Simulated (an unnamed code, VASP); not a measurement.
# Bi in VASP and in the unnamed code

```
Bi
1.0
     2.23890    1.29263    3.89469
    -2.23890    1.29263    3.89469
     0.00000   -2.58526    3.89469
Bi
2
Direct
  0.23389 0.23389 0.23389
  0.76611 0.76611 0.76611
```

Change from the starting cell: strain -0.015 along x and y, -0.015 along z, atoms carried along.

Alike in both runs: task single point; functional PBEsol; k mesh 12 × 12 × 12; occupations gaussian, width 0.15 eV; no spin polarisation.

|  | VASP | unnamed code |
| --- | --- | --- |
| version | VASP 6.6.1 | unnamed code |
| potentials or method | VASP PAW PBE potentials, release 64 (Bi_d) | scalar-relativistic, plane waves, PAW |
| plane-wave cutoff (eV) | 520 | 420 |
| valence electrons in the cell | 30 | 30 |

```csv
,VASP,unnamed code,unnamed code less VASP
gap on the k mesh at the Fermi level (eV),none,none,-
pressure (GPa),1.7,1.7,+0.03
"traceless stress, the component that is largest in VASP (GPa)",-0.17,-0.17,-0.001
rms of the force components (eV/Å),0.202,0.197,-0.0051
```

VASP's potentials were made for PBE, not for PBEsol. Atom by atom the forces differ by 0.005 eV/Å (rms over components). A gap of «none» marks a metal or a gap that the smearing closes. The functional is the same, so the differences come from potentials, cutoffs and numerics.

Spin-orbit coupling is off throughout.

Time and hardware:

|  | VASP | unnamed code |
| --- | --- | --- |
| wall time | not given | 13 s |
| run on | 1 core | 1 thread |
| processor | Intel Xeon Platinum 8259CL (Skylake/Cascade Lake) | Arm Neoverse V1 |
| launch command | `mpirun -np 1 vasp_std > vasp.out` | `dft run input.yaml --threads 1 --pin off --max-ram 2560MiB --backend cpu --events-out ev --progress --plain --runs-dir out` |

Each time is that of a single run on a host shared with other jobs, which can slow it. A run may also have computed things that aren't shown. The unnamed code was a development build. These times show the scale of the cost.
